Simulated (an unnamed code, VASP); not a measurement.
## Two plane-wave programs on AlP

The input INCAR:

```
ALGO = Normal
EDIFF = 1E-6
ENCUT = 500
GGA_COMPAT = F
ISIF = 2
ISMEAR = -1
LASPH = T
LCHARG = F
LREAL = F
LWAVE = F
NBANDS = 11
NELM = 120
PREC = Accurate
SIGMA = 0.05
```

KPOINTS

```
k-points
0
Gamma
  8 8 8
```

POSCAR

```
AlP
1.0
    0.0000000000      2.7255000000      2.7255000000
    2.7255000000      0.0000000000      2.7255000000
    2.7255000000      2.7255000000      0.0000000000
P Al
1 1
Direct
    0.7500000000      0.7500000000      0.7500000000
    0.0000000000      0.0000000000      0.0000000000
```

File input.yaml:

```yaml
crystal:
  lattice:
    - [0.0, 2.7255, 2.7255]
    - [2.7255, 0.0, 2.7255]
    - [2.7255, 2.7255, 0.0]
  atoms:
    - { symbol: P, position: [0.75, 0.75, 0.75] }
    - { symbol: Al, position: [0.0, 0.0, 0.0] }
hamiltonian:
  xc: lda
  pseudopotentials: { kind: paw }
kpoints:
  mp_grid: { grid: [8, 8, 8] }
  band_path:
    path:
      - [[0.0, 0.0, 0.0], [0.5, 0.0, 0.5], [0.5, 0.25, 0.75], [0.375, 0.375, 0.75], [0.0, 0.0, 0.0], [0.5, 0.5, 0.5], [0.625, 0.25, 0.625], [0.5, 0.25, 0.75], [0.5, 0.5, 0.5], [0.375, 0.375, 0.75]]
      - [[0.625, 0.25, 0.625], [0.5, 0.0, 0.5]]
    npoints: 14
scf:
  occupations: { method: fermi_dirac, width: 0.05 }
  n_extra_bands: 6
output:
  forces: true
  stress: true
  eigenvalues: true
  fatbands: true
```

Alike in both runs: functional LDA; k mesh 8 × 8 × 8; occupations fermi-dirac, width 0.05 eV; no spin polarisation.

|  | VASP | unnamed code |
| --- | --- | --- |
| version | VASP 6.6.1 | unnamed code |
| potentials or method | VASP PAW LDA potentials, release 64 (P, Al) | unnamed-code PAW |
| plane-wave cutoff (eV) | 500 | 420 |
| valence electrons in the cell | 8 | 8 |
| task | single point | band structure |

|  | VASP | unnamed code | unnamed code less VASP |
| --- | --- | --- | --- |
| gap on the k mesh at the Fermi level (eV) | 1.43 | 1.44 | +0.005 |
| least direct gap on the mesh (eV) | 3.16 | 3.15 | -0.013 |
| pressure (GPa) | -0.8 | -0.8 | -0.05 |

LDA's correlation is that of Perdew and Zunger in VASP and of Perdew and Wang (1992) in the unnamed code.

Time and hardware:

|  | VASP | unnamed code |
| --- | --- | --- |
| wall time | not given | 3.5 s |
| run on | 1 core | 1 thread |
| processor | Intel Xeon Platinum 8375C (Ice Lake) | Intel Xeon at 2.3 GHz |
| launch command | `mpirun -np 1 vasp_std > vasp.out` | `dft run input.yaml --threads 1 --pin off --max-ram 3584MiB --backend cpu --events-out ev --progress --plain --runs-dir out` |

Each run was timed once on a host shared with other jobs, which can slow it. A time includes anything else that the run computed. The unnamed code was a development build.
